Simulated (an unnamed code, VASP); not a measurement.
## Ge: VASP beside the unnamed code

```
CELL_PARAMETERS angstrom
5.42255 0.00000 0.00000
0.00000 5.42255 0.00000
0.00000 0.00000 5.42255
ATOMIC_POSITIONS crystal
Ge 0.00000 0.00000 0.00000
Ge 0.50000 0.50000 0.50000
Ge 0.25000 0.00000 0.50000
Ge 0.75000 0.00000 0.50000
Ge 0.50000 0.25000 0.00000
Ge 0.50000 0.75000 0.00000
Ge 0.00000 0.50000 0.25000
Ge 0.00000 0.50000 0.75000
```

Alike in both runs: functional PBE; k mesh 5 × 5 × 5; occupations fermi-dirac, width 0.1 eV; no spin polarisation.

The unnamed code relaxed the structure, and its values are those at the end. VASP's run is a single point on that final structure, the one shown.

|  | VASP | unnamed code |
| --- | --- | --- |
| version | VASP 6.6.1 | unnamed code |
| potentials or method | VASP PAW PBE potentials, release 64 (Ge_d) | plane waves (420 eV) with PAW, scalar-relativistic |
| plane-wave cutoff (eV) | 520 | 420 |
| valence electrons in the cell | 112 | 112 |

|  | VASP | unnamed code | unnamed code less VASP |
| --- | --- | --- | --- |
| pressure (GPa) | 0.0 | 0.0 | -0.03 |
